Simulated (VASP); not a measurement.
Wanted: the native input for a VASP 6.6.1 run.

```yaml
Task: relaxation of cell and atoms
Functional: PBE
Potentials_or_basis: VASP PAW PBE potentials, release 64 (Sc_sv, Ga_d, N)
Cutoff: 600 eV
k_mesh: 4 × 4 × 2
Occupations: gaussian, width 0.15 eV
Spin: no spin polarisation
Dipole_correction: no
Further_INCAR_settings: ALGO = Normal; EDIFF = 1e-07; IBRION = 2; EDIFFG = -0.08; NSW = 36; ISIF = 3
```

The structure of ScGa2N3 lies in POSCAR:

```
ScGa2N3
1.0
    3.3500000000      0.0000000000      0.0000000000
   -1.6750000000      2.9011851000      0.0000000000
    0.0000000000      0.0000000000      8.0000000000
Sc Ga N
1 2 3
Direct
    0.0000000000      0.0000000000      0.0000000000
    0.3333333300      0.6666666700      0.4000000000
    0.6666666700      0.3333333300      0.6000000000
    0.3333333300      0.6666666700      0.1550000000
    0.6666666700      0.3333333300      0.8450000000
    0.0000000000      0.0000000000      0.5000000000
```

These files were run (other wordings do the same):

INCAR

```
SYSTEM = ScGa2N3
PREC = Accurate
ENCUT = 600
EDIFF = 1E-7
ISMEAR = 0
SIGMA = 0.15
LREAL = .False.
LASPH = .True.
NELM = 120
ALGO = Normal
ISIF = 3
LWAVE = .False.
LCHARG = .False.
GGA = PE
IBRION = 2
NSW = 36
EDIFFG = -0.08
GGA_COMPAT = .False.
NELMIN = 4
```

KPOINTS

```
Automatic mesh
0
Gamma
  4 4 2
  0 0 0
```

Potentials or basis: VASP PAW PBE potentials, release 64 (Sc_sv, Ga_d, N).

Run with:

```sh
$ cat potpaw_PBE.64/Sc_sv/POTCAR potpaw_PBE.64/Ga_d/POTCAR potpaw_PBE.64/N/POTCAR > POTCAR
$ mpirun -np 1 vasp_std > vasp.out
```

Results of the run:

| Quantity | Value |
| --- | --- |
| Relaxed volume | 12.67 Å³/atom |
| Relaxed cell | a = 3.287 Å, b = 3.287 Å, c = 8.121 Å, α = 90.00°, β = 90.00°, γ = 120.00° |
| Space group after relaxing (to 0.1 Å) | P-3m1 (No. 164) |
| Energy gained by relaxing | 328.5 meV/atom |
| Ionic steps | 12 |
| Pressure after relaxing | 0.4 GPa |
| Largest force after relaxing | 0.074 eV/Å |
| Band gap on the k mesh | zero (bands 26 and 27 overlap by 0.09 eV) |

Caveat: the k points lie up to 0.55 Å⁻¹ apart in the final cell; semilocal functionals underestimate gaps, and a narrow one can read as zero; the relaxation stopped at a loose force limit of 0.08 eV/Å, so its end isn't a converged minimum.

Run time: 4.9 min on 1 thread of Intel(R) Xeon(R) Processor (Emerald Rapids), with other jobs on the host, peak memory 0.24 GiB.
